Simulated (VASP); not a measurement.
Wanted: the native input for a VASP 6.6.1 run.

| Property | Result |
| --- | --- |
| Task | single point |
| Functional | PBE |
| Potentials or basis | VASP PAW PBE potentials, release 64 (Na_pv, H) |
| Cutoff | 520 eV |
| k mesh | 6 × 6 × 4 |
| Occupations | gaussian, width 0.1 eV |
| Spin | no spin polarisation |
| Dipole correction | no |
| Further INCAR settings | ALGO = Normal; EDIFF = 1e-06; NBANDS = 16 |

The structure of NaH lies in POSCAR:

```
NaH
1.0
    3.9728265287      0.0000000000      0.0000000000
   -1.9864132644      3.4405686987      0.0000000000
    0.0000000000      0.0000000000      4.8778371139
Na H
2 2
Direct
    0.3333333333      0.6666666667      0.2500000000
    0.6666666667      0.3333333333      0.7500000000
    0.3333333333      0.6666666667      0.7500000000
    0.6666666667      0.3333333333      0.2500000000
```

One way to write it, as run:

INCAR

```
SYSTEM = NaH
PREC = Accurate
ENCUT = 520
EDIFF = 1E-6
ISMEAR = 0
SIGMA = 0.1
LREAL = .False.
LASPH = .True.
NELM = 100
ALGO = Normal
ISIF = 2
LWAVE = .False.
LCHARG = .False.
GGA = PE
NBANDS = 16
```

KPOINTS

```
Automatic mesh
0
Gamma
  6 6 4
  0 0 0
```

Potentials or basis: VASP PAW PBE potentials, release 64 (Na_pv, H).

Run with:

```console
$ cat potpaw_PBE.64/Na_pv/POTCAR potpaw_PBE.64/H/POTCAR > POTCAR
$ mpirun -np 1 vasp_std > vasp.out
```

It gave:

```
Pressure               : -0.1 GPa
Band gap on the k mesh : 3.35 eV (least direct gap 4.23 eV)
```

It took 7.8 s on 1 thread of Intel(R) Xeon(R) 6975P-C (Granite Rapids), on a shared host, peak memory 0.17 GiB.
